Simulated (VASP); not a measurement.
Input of a VASP 6.6.1 run:

The input INCAR:

```
PREC = Accurate
ENCUT = 500
EDIFF = 1E-6
ISMEAR = -1
SIGMA = 0.08
LREAL = False
LASPH = True
NELM = 120
ALGO = Normal
ISIF = 2
LWAVE = False
LCHARG = False
GGA = PE
NBANDS = 12
GGA_COMPAT = False
```

The input KPOINTS:

```
Automatic mesh
0
Gamma
  14 14 8
```

File POSCAR:

```
Sb
1.0
    3.1400140483      0.0000000000      0.0000000000
   -1.5700070242      2.7193319340      0.0000000000
    0.0000000000      0.0000000000      5.1425066054
Sb
2
Direct
    0.3333333333      0.6666666667      0.2500000000
    0.6666666667      0.3333333333      0.7500000000
```

Potentials or basis: VASP PAW PBE potentials, release 64 (Sb).

Launch:

```bash
$ cat potpaw_PBE.64/Sb/POTCAR > POTCAR
$ mpirun -np 1 vasp_std > vasp.out
```

Problem. What does it give for the pressure?

Solution. 22.0 GPa.

Problem. What does it give for the band gap on the k mesh?

Solution. Zero (bands 5 and 6 overlap by 9.52 eV).

Caveat: the cell stands under pressure; spin-orbit coupling is left out, which moves the levels of the heavy elements.

The PBE single point behind this (2 atoms in its input) needed 13 s of wall time on one MPI rank of Intel Xeon 8481C. The host was shared with other jobs, which can slow a run.
